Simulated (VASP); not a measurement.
Set up this calculation in VASP 6.6.1, as the native input.

```yaml
Task: single point
Functional: PBEsol
Potentials_or_basis: VASP PAW PBE potentials, release 64 (Pa, Si)
Cutoff: 520 eV
k_mesh: 10 × 10 × 10
Occupations: gaussian, width 0.05 eV
Spin: collinear spin
Starting_moments: "[0.06, 0.0] μB"
Dipole_correction: no
Further_INCAR_settings: ALGO = Normal; EDIFF = 1e-06; NBANDS = 20
```

The structure of PaSi lies in POSCAR:

```
PaSi
1.0
    3.4247639678      0.0000000000      0.0000000000
    0.0000000000      3.4247639678      0.0000000000
    0.0000000000      0.0000000000      3.4247639678
Pa Si
1 1
Direct
    0.0000000000      0.0000000000      0.0000000000
    0.5000000000      0.5000000000      0.5000000000
```

One way to write it, as run:

INCAR

```
PREC = Accurate
ENCUT = 520
EDIFF = 1E-6
ISMEAR = 0
SIGMA = 0.05
LREAL = False
LASPH = True
NELM = 150
ALGO = Normal
ISIF = 2
LWAVE = False
LCHARG = False
ISPIN = 2
MAGMOM = 0.06 0
LORBIT = 11
LMAXMIX = 6
GGA = PS
NBANDS = 20
```

KPOINTS

```
Automatic mesh
0
Gamma
  10 10 10
```

Potentials or basis: VASP PAW PBE potentials, release 64 (Pa, Si).

Launch:

```bash
$ cat potpaw_PBE.64/Pa/POTCAR potpaw_PBE.64/Si/POTCAR > POTCAR
$ mpirun -np 1 vasp_std > vasp.out
```

It gave:

```
Pressure                                              : 0.1 GPa
Net moment                                            : 0.02 μB per cell
Valence electrons inside the program's atomic spheres : Pa 10.85; Si 1.71
```

Caveat: the PAW data sets were made with another functional, which shifts forces and pressure a little.

It took 40 s on 1 thread of Intel(R) Xeon(R) Platinum 8559C (Emerald Rapids), on a shared host, peak memory 0.23 GiB.
